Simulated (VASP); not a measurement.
Runs of VASP 6.6.1 on Cr. The structure is that of space group Fm-3m (No. 225), or close to it. The cells are those of the table. 

```tsv
task	cell	k mesh	cutoff (eV)	gap on the mesh (eV)	pressure (GPa)	relaxed volume (Å³/atom)
single point	a = 2.530 Å, angles 60.0°, 1 atom	20 × 20 × 20	500	none	-0.6	-
single point	a = 2.530 Å, angles 60.0°, 1 atom	20 × 20 × 20	520	none	-0.5	-
relaxation of cell and atoms	relaxed from a = 2.602 Å, angles 60.0°, 1 atom	10 × 10 × 10	500	none	-0.1	11.44
single point	a = 2.530 Å, angles 60.0°, 1 atom	10 × 10 × 10	500	none	-0.6	-
relaxation of cell and atoms	relaxed from a = 2.530 Å, angles 60.0°, 1 atom	20 × 20 × 20	600	none	0.0	(a)
```

Alike in all rows: level PBEsol; potentials or basis VASP PAW PBE potentials, release 64 (Cr_pv); no spin polarisation; smearing gaussian 0.1 eV.

**Question.** Estimate the missing entries.

**Answer.** (a) 11.43.

Caveats: the PAW data sets were made with another functional, which shifts forces and pressure a little; the run has no spin polarisation.

A gap of «none» marks levels without a gap at the run's occupations.

Wall-clock times: PBEsol single point (3 runs), 10 to 37 s each; PBEsol cell relaxation (2 runs), 46 to 47 s each. They ran on one MPI rank of Intel Xeon 8259CL or Intel Xeon Platinum 8375C (Ice Lake). Launch command: `mpirun -np 1 vasp_std > vasp.out`. Each time covers all that its run computed. The hosts were shared with other jobs.
